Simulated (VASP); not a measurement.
Set up this calculation in VASP 6.6.1, as the native input.

* Task: single point
* Functional: PBE
* Potentials or basis: VASP PAW PBE potentials, release 64 (B, F)
* Cutoff: 520 eV
* k mesh: 18 × 16 × 4
* Occupations: gaussian, width 0.1 eV
* Spin: no spin polarisation
* Dipole correction: no
* Further INCAR settings: ALGO = Normal; EDIFF = 1e-07; NBANDS = 20

The structure of B3F2 lies in POSCAR:

```
B3F2
1.0
    2.3912838659     -0.2936339126      0.0092650871
    0.8366725422      2.2285984744      0.0105574621
    0.2416494576      0.0293831691     10.8225727741
B F
3 2
Direct
    0.9885802263      0.9703655305      0.0001787567
    0.7065421810      0.7115321338      0.5432686163
    0.2991700417      0.3032902394      0.4566428505
    0.7017458321      0.7152488295      0.6660152542
    0.3039617189      0.2995632669      0.3338945226
```

The input as run:

INCAR

```
SYSTEM = B3F2
ALGO = Normal ; EDIFF = 1E-7
ENCUT = 520 ; GGA = PE
ISIF = 2 ; ISMEAR = 0
LASPH = .True. ; LCHARG = .True.
LELF = .True. ; LREAL = .False.
LVHAR = .True. ; LWAVE = .False.
NBANDS = 20 ; NELM = 100
PREC = Accurate ; SIGMA = 0.1
```

KPOINTS

```
k-points
0
Gamma
  18 16 4
  0 0 0
```

Potentials or basis: VASP PAW PBE potentials, release 64 (B, F).

Run with:

```console
$ cat potpaw_PBE.64/B/POTCAR potpaw_PBE.64/F/POTCAR > POTCAR
$ mpirun -np 1 vasp_std > vasp.out
```

Results of the run:

- Pressure: 0.4 GPa
- Largest force: 0.303 eV/Å
- Band gap on the k mesh: zero (an odd number of electrons rules out a gap without spin polarisation)

Caveat: an odd number of electrons without spin polarisation forces a metal; a magnetic or distorted state may lie lower.

Wall time 4 min on 1 thread of Intel(R) Xeon(R) 6975P-C (Granite Rapids), with other jobs on the host, peak memory 0.59 GiB.
